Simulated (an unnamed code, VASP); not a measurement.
# LiNbO in VASP and in the unnamed code

```
Li Nb O
1.0
     3.42228    0.00000    0.00000
    -1.71114    2.96378    0.00000
     0.00000    0.00000   10.40192
Li Nb O
2 2 2
Cartesian
  0.0000 0.0000 5.2010
  0.0000 0.0000 0.0000
  0.0000 1.9759 7.8014
  1.7111 0.9879 2.6005
  1.7111 0.9879 7.8014
  0.0000 1.9759 2.6005
```

Change from the starting cell: species swapped into the LaCuSn type (P6_3/mmc, No. 194).

Alike in both runs: functional PBE; k mesh 12 × 12 × 6; occupations gaussian, width 0.1 eV; no spin polarisation.

The unnamed code relaxed the structure, and its values are those at the end. VASP's run is a single point on that final structure, the one shown.

```csv
,VASP,unnamed code
version,VASP 6.6.1,unnamed code
potentials or method,"VASP PAW PBE potentials, release 64 (Li_sv, Nb_sv, O)","scalar-relativistic, plane waves, PAW"
plane-wave cutoff (eV),750,420
valence electrons in the cell,44,44
```

|  | VASP | unnamed code | unnamed code less VASP |
| --- | --- | --- | --- |
| gap on the k mesh at the Fermi level (eV) | none | none | - |
| pressure (GPa) | -0.3 | 0.0 | +0.27 |

A gap of «none» marks a metal or a gap that the smearing closes.

Time and hardware:

|  | VASP | unnamed code |
| --- | --- | --- |
| wall time | not given | 294 s |
| run on | 1 core | 1 thread |
| processor | virtual AMD Turin | Intel Xeon Platinum 8259CL (Skylake/Cascade Lake) |
| launch command | `mpirun -np 1 vasp_std > vasp.out` | `dft run input.yaml --threads 1 --pin off --max-ram 2560MiB --backend cpu --events-out ev --progress --plain --runs-dir out` |

Each run was timed once on a host shared with other jobs, which can slow it. The unnamed code's time covers its whole relaxation, of 22 steps. The unnamed code was a development build.
